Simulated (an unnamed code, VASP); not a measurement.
Two plane-wave programs on F

```
F
1.0
    12.00000    0.00000    0.00000
     0.00000   12.20000    0.00000
     0.00000    0.00000   12.40000
F
2
Cartesian
  6.0000 6.1000 5.5116
  6.0000 6.1000 6.8884
```

Alike in both runs: functional HSE06; k mesh 1 × 1 × 1; occupations gaussian, width 0.01 eV; no spin polarisation.

The unnamed code relaxed the structure, and its values are those at the end. VASP's run is a single point on that final structure, the one shown.

|  | VASP | unnamed code |
| --- | --- | --- |
| version | VASP 6.6.1 | unnamed code |
| potentials or method | VASP PAW PBE potentials, release 64 (F_h) | scalar-relativistic, plane waves, PAW |
| plane-wave cutoff (eV) | 1010 | 600 |
| valence electrons in the cell | 14 | 14 |

VASP gave:

| Property | Result |
| --- | --- |
| gap on the k mesh at the Fermi level (eV) | 7.48 |
| rms of the force components (eV/Å) | 0.006 |

**Question.** Estimate the unnamed code's values.

**Answer.** gap on the k mesh at the Fermi level (eV): 7.47; rms of the force components (eV/Å): 0.000.

The functional is the same, so the differences come from potentials, cutoffs and numerics. The unnamed code's warnings: stress exchange threshold loose, stress scf threshold loose.
